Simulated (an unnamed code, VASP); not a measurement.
# Two plane-wave programs on Ta

Contents of INCAR:

```
  PREC = Accurate
  ENCUT = 520
  EDIFF = 1E-7
  ISMEAR = 0
  SIGMA = 0.15
  LREAL = F
  LASPH = T
  NELM = 80
  ALGO = Fast
  ISIF = 2
  LWAVE = F
  LCHARG = F
  GGA = PS
  NBANDS = 18
```

Contents of KPOINTS:

```
regular mesh
0
Gamma
  24 24 12
```

Contents of POSCAR:

```
Ta
1.0
    2.8669354486      0.0752570555      0.0000000000
   -1.3682932024      2.4452104017      0.0000000000
    0.0000000000      0.0000000000      5.0914149207
Ta
2
Direct
    0.6666666667      0.3333333333      0.7500000000
    0.3333333333      0.6666666667      0.2500000000
```

Input for the unnamed code:

```yaml
crystal:
  lattice:
    - [2.8669354486, 0.0752570555, 0.0]
    - [-1.3682932024, 2.4452104017, 0.0]
    - [0.0, 0.0, 5.0914149207]
  atoms:
    - { symbol: Ta, position: [0.6666666667, 0.3333333333, 0.75] }
    - { symbol: Ta, position: [0.3333333333, 0.6666666667, 0.25] }
basis:
  ecutwfc: 420
kpoints:
  mp_grid: { grid: [24, 24, 12] }
hamiltonian:
  xc: pbesol
scf:
  occupations: { method: gaussian, width: 0.15 }
output:
  forces: true
  stress: true
  eigenvalues: true
```

Change from the starting cell: strain +0.0525 x Voigt [0, 0, 0, 0, 0, 1], atoms carried along.

Alike in both runs: task single point; functional PBEsol; k mesh 24 × 24 × 12; occupations gaussian, width 0.15 eV; no spin polarisation.

|  | VASP | unnamed code |
| --- | --- | --- |
| version | VASP 6.6.1 | unnamed code |
| potentials or method | VASP PAW PBE potentials, release 64 (Ta_pv) | scalar-relativistic, plane waves, PAW |
| plane-wave cutoff (eV) | 520 | 420 |
| valence electrons in the cell | 22 | 26 |

```csv
,VASP,unnamed code,unnamed code less VASP
gap on the k mesh at the Fermi level (eV),none,none,-
pressure (GPa),0.2,0.1,-0.15
"traceless stress, the component that is largest in VASP (GPa)",-0.84,-0.82,+0.025
rms of the force components (eV/Å),0.153,0.153,+0.0007
```

VASP's potentials were made for PBE, not for PBEsol. Atom by atom the forces differ by 0.001 eV/Å (rms over components). A gap of «none» marks a metal or a gap that the smearing closes. The functional is the same, so the differences come from potentials, cutoffs and numerics. VASP's potentials hold 22 valence electrons a cell and the unnamed code's 26, so a difference there can come from the potentials and not from the codes.

Spin-orbit coupling is off throughout.

Run times:

|  | unnamed code | VASP |
| --- | --- | --- |
| wall time | 72 s | not given |
| run on | 1 thread | 1 core |
| processor | Arm Neoverse V1 | Intel Xeon 8259CL |
| launch command | `dft run input.yaml --threads 1 --pin off --max-ram 2560MiB --backend cpu --events-out ev --progress --plain --runs-dir out` | `mpirun -np 1 vasp_std > vasp.out` |

Each run was timed once on a shared host, so it is rough. A run may also have computed things that aren't shown. The unnamed code was a development build. These times show the scale of the cost.
